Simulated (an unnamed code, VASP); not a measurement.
Tl in VASP and in the unnamed code

```
CELL_PARAMETERS angstrom
5.18766 0.00000 0.00000
-2.59383 4.49264 0.00000
0.00000 0.00000 14.00871
ATOMIC_POSITIONS crystal
Tl 0.00000 0.00000 0.13185
Tl 0.00000 0.00000 0.63185
Tl 0.00000 0.00000 0.36815
Tl 0.00000 0.00000 0.86815
Tl 0.33333 0.66667 0.03864
Tl 0.66667 0.33333 0.53864
Tl 0.33333 0.66667 0.46136
Tl 0.66667 0.33333 0.96136
```

Alike in both runs: functional PBE; k mesh 6 × 6 × 2; occupations gaussian, width 0.1 eV; no spin polarisation.

The unnamed code relaxed the structure, and its values are those at the end. VASP's run is a single point on that final structure, the one shown.

|  | VASP | unnamed code |
| --- | --- | --- |
| version | VASP 6.6.1 | unnamed code |
| potentials or method | VASP PAW PBE potentials, release 64 (Tl_d) | scalar-relativistic, plane waves, PAW |
| plane-wave cutoff (eV) | 500 | 420 |
| valence electrons in the cell | 104 | 104 |

```csv
,VASP,unnamed code,unnamed code less VASP
gap on the k mesh at the Fermi level (eV),none,none,-
pressure (GPa),0.1,0.1,+0.04
rms of the force components (eV/Å),0.014,0.014,+0.0003
```

A gap of «none» marks a metal or a gap that the smearing closes. The functional is the same, so the differences come from potentials, cutoffs and numerics.

Spin-orbit coupling is off throughout.
